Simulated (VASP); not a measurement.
# SnO2 (Pnnm) in VASP: further runs

Runs on SnO2. Level: LDA. Tasks: single point.

Program: VASP 6.6.1. These are calculated values, not measurements. Logs are shortened: lines on timing, memory, paths and dates and some standing lists are left out, and cuts for length are marked.

## Step 1: The cell of the first run

It takes space group Pnnm (No. 58, orthorhombic). The conventional cell has a = 4.438 Å, b = 5.008 Å, c = 3.190 Å, α = 90.00°, β = 90.00°, γ = 90.00°. Sn (site symmetry 2/m) has 6 O at 2.05 to 2.06 Å within 2.7 Å. O (site symmetry m) has 3 Sn at 2.05 to 2.06 Å and 5 O at 2.59 to 2.79 Å within 2.8 Å.

## Step 2: Single point, LDA (strain -0.0600 x Voigt [1, -1, 0, 0, 0, 0])

Input file INCAR:

```
PREC = Accurate
ENCUT = 520
EDIFF = 1E-7
ISMEAR = 0
SIGMA = 0.05
LREAL = F
LASPH = T
NELM = 60
ALGO = Normal
ISIF = 2
LWAVE = F
LCHARG = F
GGA = CA
NBANDS = 35
```

Input file KPOINTS:

```
regular mesh
0
Gamma
  6 6 8
```

Input file POSCAR:

```
SnO2
1.0
    4.4379951872      0.0000000000      0.0000000000
    0.0000000000      5.0077012758      0.0000000000
    0.0000000000      0.0000000000      3.1900194031
Sn O
2 4
Direct
    0.5000000000      0.5000000000      0.5000000000
    0.0000000000      0.0000000000      0.0000000000
    0.3055669669      0.3065721211      0.0000000000
    0.8055669669      0.1934278789      0.5000000000
    0.1944330331      0.8065721211      0.5000000000
    0.6944330331      0.6934278789      0.0000000000
```

Potentials or basis: VASP PAW LDA potentials, release 64 (Sn_d, O).

Launch:

```console
$ cat potpaw_LDA.64/Sn_d/POTCAR potpaw_LDA.64/O/POTCAR > POTCAR
$ mpirun -np 1 vasp_std > vasp.out
```

OUTCAR:

```text
PREC = Accurate
   ENCUT = 520
   EDIFF = 1E-7
   ISMEAR = 0
   LREAL = F
   LASPH = T
   NELM = 60
   ISIF = 2
   GGA = CA

 ion  position               nearest neighbor table
   1  0.500  0.500  0.500-   4 2.05   5 2.05   3 2.06   6 2.06   3 2.06   6 2.06   2 3.71   2 3.71
                             2 3.71   2 3.71   2 3.71   2 3.71   2 3.71   2 3.71
   2  0.000  0.000  0.000-   3 2.05   6 2.05   5 2.06   4 2.06   4 2.06   5 2.06   1 3.71   1 3.71
                             1 3.71   1 3.71   1 3.71   1 3.71   1 3.71   1 3.71
   3  0.306  0.307  0.000-   2 2.05   1 2.06   1 2.06
   4  0.806  0.193  0.500-   1 2.05   2 2.06   2 2.06
   5  0.194  0.807  0.500-   1 2.05   2 2.06   2 2.06
   6  0.694  0.693  0.000-   2 2.05   1 2.06   1 2.06

  LATTYP: Found a simple orthorhombic cell.
 ALAT       =     3.1900194031
 B/A-ratio  =     1.3912125998
 C/A-ratio  =     1.5698027639

  Lattice vectors:

 A1 = (   0.0000000000,   0.0000000000,   3.1900194031)
 A2 = (   4.4379951872,   0.0000000000,   0.0000000000)
 A3 = (   0.0000000000,   5.0077012758,   0.0000000000)

Analysis of symmetry for initial positions (statically):
=====================================================================
 Subroutine PRICEL returns:
 Original cell was already a primitive cell.

 Routine SETGRP: Setting up the symmetry group for a
 simple orthorhombic supercell.

 Subroutine GETGRP returns: Found  8 space group operations
 (whereof  4 operations were pure point group operations)
 out of a pool of  8 trial point group operations.

The static configuration has the point symmetry C_2h.
 The point group associated with its full space group is D_2h.

Analysis of symmetry for dynamics (positions and initial velocities):
=====================================================================
 Subroutine PRICEL returns:
 Original cell was already a primitive cell.

 Routine SETGRP: Setting up the symmetry group for a
 simple orthorhombic supercell.

 Subroutine GETGRP returns: Found  8 space group operations
 (whereof  4 operations were pure point group operations)
 out of a pool of  8 trial point group operations.

The dynamic configuration has the point symmetry C_2h.
 The point group associated with its full space group is D_2h.

 Subroutine INISYM returns: Found  8 space group operations
 (whereof  4 operations are pure point group operations),
 and found     1 'primitive' translations

----------------------------------------------------------------------------------------

                                     Primitive cell

  volume of cell :      70.8955

  direct lattice vectors                    reciprocal lattice vectors
     4.437995187  0.000000000  0.000000000     0.225326968  0.000000000  0.000000000
     0.000000000  5.007701276  0.000000000     0.000000000  0.199692423  0.000000000
[... 99 lines left out ...]
   ISIF   =      2    stress and relaxation
   ISYM   =      2    0-nonsym 1-usesym 2-fastsym
   POTIM  = 0.5000    time-step for ionic-motion
   TEBEG  =    0.0;   TEEND  =   0.0 temperature during run
   PSTRESS=    0.0 pullay stress
   NELECT =      52.0000    total number of electrons
   NUPDOWN=      -1.0000    fix difference up-down
   EMIN   =  10.00;   EMAX   =-10.00  energy-range for DOS
   EFERMI =   0.00;   METHOD = LEGACY
   ISMEAR =     0;   SIGMA  =   0.05  broadening in eV -4-tet -1-fermi 0-gaus
   EFERMI_NEDOS =   21; number of points for ismear=-14 and -15
   IALGO  =     38    algorithm
   IMIX   =      4    mixing-type and parameters
     AMIX     =   0.40;   BMIX     =  1.00
     AMIX_MAG =   1.60;   BMIX_MAG =  1.00
  volume/ion in A,a.u.               =      11.82        79.74
  Fermi-wavevector in a.u.,A,eV,Ry     =   1.476397  2.789985 29.657265  2.179747
  Thomas-Fermi vector in A             =   2.590929
   LORBIT       =      0    0 simple, 1 ext, 2 COOP (PROOUT), +10 PAW based schemes
   GGA     = CA    functional components
   LHFCALC =     F    Hartree Fock is set to
   AEXX    =    0.0000 exact exchange contribution
   IVDW    =     0    specifies the selected vdW correction
   LEPSILON=     F    determine dielectric tensor
   LRPA    =     F    only Hartree local field effects (RPA)
 non-spin polarized calculation
 Gauss-broadening in eV      SIGMA  =   0.05
  energy-cutoff  :      520.00
  volume of cell :       70.90
 maximum number of plane-waves:      1932
 NGX is ok and might be reduce to    36

 number of electron      51.9999985 magnetization

 Free energy of the ion-electron system (eV)
  ---------------------------------------------------
  ext. energy  EPLUGINS =         0.00000000
  ---------------------------------------------------
  free energy    TOTEN  =       -42.14969434 eV

  energy without entropy =      -42.14969434  energy(sigma->0) =      -42.14969434

 E-fermi :   6.2500     XC(G=0): -11.8577

 val. band max:        6.0166805066   @ k =   0.0000   0.0000   0.0000
 cond. band min:       7.1478359989   @ k =   0.0000   0.0000   0.0000
 fundamental gap:      1.1311554923
 Fermi energy:         6.2500433534

 k-point     1 :       0.0000    0.0000    0.0000
  band No.  band energies     occupation
      1     -15.0055      2.00000
      2     -14.2578      2.00000
      3     -13.9788      2.00000
      4     -13.9608      2.00000
      5     -13.9506      2.00000
      6     -13.8933      2.00000
[... 901 lines left out ...]
     34      17.9253      0.00000
     35      18.7434      0.00000

 [... further k-points ...]
[... 5 lines left out ...]
  --------------------------------------------------------------------------------------
  -------------------------------------------------------------------------------------
  Total        2.4519181     -1.8689829      0.8431729     -0.0000000      0.0000000      0.0000000
  in kB       55.4112527    -42.2374156     19.0549871     -0.0000000      0.0000000      0.0000000
  external PRESSURE =      10.7429414 kB  Pullay stress =       0.0000000 kB

 VOLUME and BASIS-vectors are now :
 -----------------------------------------------------------------------------
  energy-cutoff  :      520.00
  volume of cell :       70.90
      direct lattice vectors                 reciprocal lattice vectors
     4.437995187  0.000000000  0.000000000     0.225326968  0.000000000  0.000000000
     0.000000000  5.007701276  0.000000000     0.000000000  0.199692423  0.000000000
     0.000000000  0.000000000  3.190019403     0.000000000  0.000000000  0.313477717

 POSITION                                       TOTAL-FORCE (eV/Angst)
 -----------------------------------------------------------------------------------
      2.21900      2.50385      1.59501         0.000000     -0.000000      0.000000
      0.00000      0.00000      0.00000         0.000000     -0.000000      0.000000
      1.35610      1.53522      0.00000        -0.039188      0.080808     -0.000000
      3.57510      0.96863      1.59501        -0.039188     -0.080808     -0.000000
      0.86289      4.03907      1.59501         0.039188      0.080808      0.000000
      3.08189      3.47248      0.00000         0.039188     -0.080808      0.000000
 -----------------------------------------------------------------------------------
    total drift:                                0.000000      0.000000      0.000000

  FREE ENERGIE OF THE ION-ELECTRON SYSTEM (eV)
  ---------------------------------------------------
  free  energy   TOTEN  =       -42.1496943366 eV

  energy  without entropy=      -42.1496943366  energy(sigma->0) =      -42.14969434
```

OSZICAR:

```text
N       E                     dE             d eps       ncg     rms          rms(c)
DAV:   1     0.633152946971E+03    0.63315E+03   -0.25665E+04  6252   0.233E+03
DAV:   2     0.531005702657E+02   -0.58005E+03   -0.54732E+03  5968   0.610E+02
DAV:   3    -0.433104864289E+02   -0.96411E+02   -0.94781E+02  6149   0.208E+02
DAV:   4    -0.482359604152E+02   -0.49255E+01   -0.48913E+01  7062   0.509E+01
DAV:   5    -0.483657304494E+02   -0.12977E+00   -0.12961E+00  7048   0.871E+00    0.159E+01
DAV:   6    -0.422117917736E+02    0.61539E+01   -0.17199E+01  9021   0.649E+01    0.640E+00
DAV:   7    -0.422449904709E+02   -0.33199E-01   -0.20509E+00  6400   0.800E+00    0.320E+00
DAV:   8    -0.421651115887E+02    0.79879E-01   -0.22537E-01  8619   0.442E+00    0.747E-01
DAV:   9    -0.421495700804E+02    0.15542E-01   -0.36521E-02  9266   0.316E+00    0.132E-01
DAV:  10    -0.421496791384E+02   -0.10906E-03   -0.36236E-03  7422   0.515E-01    0.504E-02
DAV:  11    -0.421496937378E+02   -0.14599E-04   -0.16437E-04  9069   0.146E-01    0.197E-02
DAV:  12    -0.421496972058E+02   -0.34679E-05   -0.18278E-05  6665   0.289E-02    0.137E-02
DAV:  13    -0.421496942441E+02    0.29617E-05   -0.98702E-06  8072   0.458E-02    0.164E-03
DAV:  14    -0.421496943361E+02   -0.92024E-07   -0.10429E-06  7588   0.844E-03    0.104E-03
DAV:  15    -0.421496943366E+02   -0.41928E-09   -0.27522E-08  3544   0.176E-03
   1 F= -.42149694E+02 E0= -.42149694E+02  d E =-.339345E-13
```

Wall time 59 s (1 thread of Intel Xeon 6975P-C (Granite Rapids), shared host); peak memory 0.26 GiB.

Results:

* Free energy: -42.1497 eV
* Pressure: 1.1 GPa
* Largest force: 0.090 eV/Å
* Band gap on the k mesh: 1.13 eV

Forces in eV/Å, atoms in the order of the input:
```
Sn   0.000  0.000  0.000
Sn   0.000  0.000  0.000
O   -0.039  0.081  0.000
O   -0.039 -0.081  0.000
O    0.039  0.081  0.000
O    0.039 -0.081  0.000
```

Stress tensor (GPa, compression positive):
```
 5.54  0.00  0.00
 0.00 -4.22  0.00
 0.00  0.00  1.91
```

Caveat: the cell differs from its parent crystal (strain -0.0600 x Voigt [1, -1, 0, 0, 0, 0]); the stress differs along the axes, from -4 to 6 GPa; spin-orbit coupling is left out, which moves the levels of the heavy elements.

## Step 3: Single point, LDA (strain +0.0600 x Voigt [1, -1, 0, 0, 0, 0])

Input file INCAR:

```
SYSTEM = SnO2
  ALGO = Normal
  EDIFF = 1E-6
  ENCUT = 520
  ISIF = 2
  ISMEAR = 0
  LASPH = .True.
  LCHARG = .False.
  LREAL = .False.
  LWAVE = .False.
  NBANDS = 35
  NELM = 100
  PREC = Accurate
  SIGMA = 0.05
```

Input file KPOINTS:

```
k-points
0
Gamma
  6 6 8
  0 0 0
```

Edit POSCAR of step 2 so:

```diff
@@ -2,4 +2,4 @@
 1.0
-    4.4379951872      0.0000000000      0.0000000000
-    0.0000000000      5.0077012758      0.0000000000
+    5.0045477642      0.0000000000      0.0000000000
+    0.0000000000      4.4407916974      0.0000000000
     0.0000000000      0.0000000000      3.1900194031
```

Potentials or basis: VASP PAW LDA potentials, release 64 (Sn_d, O).

Launch:

```console
$ cat potpaw_LDA.64/Sn_d/POTCAR potpaw_LDA.64/O/POTCAR > POTCAR
$ mpirun -np 1 vasp_std > vasp.out
```

Run time: 59 s. Hardware: 1 thread of Intel Xeon 6975P-C (Granite Rapids), shared host; peak memory 0.26 GiB.

The run converged. Its results:

```yaml
Free_energy: -42.1500 eV
Pressure: 1.1 GPa
Largest_force: 0.100 eV/Å
Band_gap_on_the_k_mesh: 1.12 eV
```

Forces on the atoms (eV/Å):
```
Sn   0.000  0.000  0.000
Sn   0.000  0.000  0.000
O    0.096 -0.030  0.000
O    0.096  0.030  0.000
O   -0.096 -0.030  0.000
O   -0.096  0.030  0.000
```

Stress tensor (GPa, compression positive):
```
-4.22  0.00  0.00
 0.00  5.56  0.00
 0.00  0.00  1.91
```

Levels at points of the mesh, in eV from the valence-band top:
```csv
k point,band 24,band 25,band 26,band 27,band 28,band 29
"(0.00, 0.00, 0.00)",-1.08,-0.52,0.00,1.12,5.78,5.92
"(0.50, 0.00, 0.00)",-1.17,-0.44,-0.44,4.26,4.26,6.78
"(0.00, 0.50, 0.00)",-1.31,-0.90,-0.90,4.34,4.34,6.82
"(0.50, 0.50, 0.00)",-1.38,-0.95,-0.95,4.70,4.70,7.20
"(0.00, 0.00, 0.50)",-1.75,-1.30,-1.30,5.94,5.94,9.43
"(0.50, 0.00, 0.50)",-1.37,-0.85,-0.85,6.17,6.17,7.76
"(0.00, 0.50, 0.50)",-0.89,-0.59,-0.59,6.26,6.26,7.78
"(0.50, 0.50, 0.50)",-0.95,-0.83,-0.83,4.65,4.65,8.24
```

Caveat: the cell differs from its parent crystal (strain +0.0600 x Voigt [1, -1, 0, 0, 0, 0]); the stress differs along the axes, from -4 to 6 GPa; spin-orbit coupling is left out, which moves the levels of the heavy elements.

## Step 4: Single point, LDA (strain +0.0450 x Voigt [1, -1, 0, 0, 0, 0])

Input file INCAR:

```
PREC = Accurate
ENCUT = 520
EDIFF = 1E-6
ISMEAR = 0
SIGMA = 0.05
LREAL = False
LASPH = True
NELM = 80
ALGO = Normal
ISIF = 2
LWAVE = False
LCHARG = False
GGA = CA
NBANDS = 35
```

Input file KPOINTS:

```
regular mesh
0
Gamma
  6 6 8
```

Edit POSCAR of step 3 so:

```diff
@@ -2,4 +2,4 @@
 1.0
-    5.0045477642      0.0000000000      0.0000000000
-    0.0000000000      4.4407916974      0.0000000000
+    4.9337286921      0.0000000000      0.0000000000
+    0.0000000000      4.5116553947      0.0000000000
     0.0000000000      0.0000000000      3.1900194031
```

Launch:

```console
$ cat potpaw_LDA.64/Sn_d/POTCAR potpaw_LDA.64/O/POTCAR > POTCAR
$ mpirun -np 1 vasp_std > vasp.out
```

Wall time 60 s (1 thread of Intel Xeon 6975P-C (Granite Rapids), shared host); peak memory 0.26 GiB.

It converged, with:

```
Free energy            : -42.2073 eV
Pressure               : 1.1 GPa
Largest force          : 0.066 eV/Å
Band gap on the k mesh : 1.15 eV
```

Forces on the atoms (eV/Å):
```
Sn   0.000  0.000  0.000
Sn   0.000  0.000  0.000
O    0.058 -0.032  0.000
O    0.058  0.032  0.000
O   -0.058 -0.032  0.000
O   -0.058  0.032  0.000
```

Stress tensor (GPa, compression positive):
```
-2.85  0.00  0.00
 0.00  4.39  0.00
 0.00  0.00  1.69
```

Levels at points of the mesh, in eV from the valence-band top:
```
           k point  band 23  band 24  band 25  band 26  band 27  band 28  band 29  band 30
(0.00, 0.00, 0.00)    -1.13    -1.06    -0.59     0.00     1.15     5.85     5.94     6.34
(0.50, 0.00, 0.00)    -1.18    -1.18    -0.49    -0.49     4.29     4.29     6.79     6.79
(0.00, 0.50, 0.00)    -1.29    -1.29    -0.84    -0.84     4.36     4.36     6.83     6.83
(0.50, 0.50, 0.00)    -1.37    -1.37    -0.94    -0.94     4.72     4.72     7.25     7.25
(0.00, 0.00, 0.50)    -1.74    -1.74    -1.30    -1.30     6.00     6.00     9.47     9.47
(0.50, 0.00, 0.50)    -1.32    -1.32    -0.82    -0.82     6.25     6.25     7.81     7.81
(0.00, 0.50, 0.50)    -0.96    -0.96    -0.62    -0.62     6.31     6.31     7.84     7.84
(0.50, 0.50, 0.50)    -0.97    -0.97    -0.84    -0.84     4.68     4.68     8.41     8.41
```

Caveat: the cell differs from its parent crystal (strain +0.0450 x Voigt [1, -1, 0, 0, 0, 0]); the stress differs along the axes, from -3 to 4 GPa; spin-orbit coupling is left out, which moves the levels of the heavy elements.

## Step 5: The runs side by side

```csv
cell,gap on the mesh (eV),pressure (GPa),largest force (eV/Å)
"a = 4.438, b = 5.008, c = 3.190 Å, 6 atoms",1.13,1.1,0.09
"a = 5.005, b = 4.441, c = 3.190 Å, 6 atoms",1.12,1.1,0.10
"a = 4.934, b = 4.512, c = 3.190 Å, 6 atoms",1.15,1.1,0.07
```

Alike in all rows: task single point; level LDA; potentials or basis VASP PAW LDA potentials, release 64 (Sn_d, O); no spin polarisation; k mesh 6 × 6 × 8; cutoff (eV) 520; smearing gaussian 0.05 eV.

Caveats: spin-orbit coupling is left out, which moves the levels of the heavy elements; the stress differs along the axes, from -4 to 6 GPa (at least some runs); the stress differs along the axes, from -3 to 4 GPa (at least some runs).

Total energies depend on the potentials used, so only differences within one code and one set of settings carry meaning.
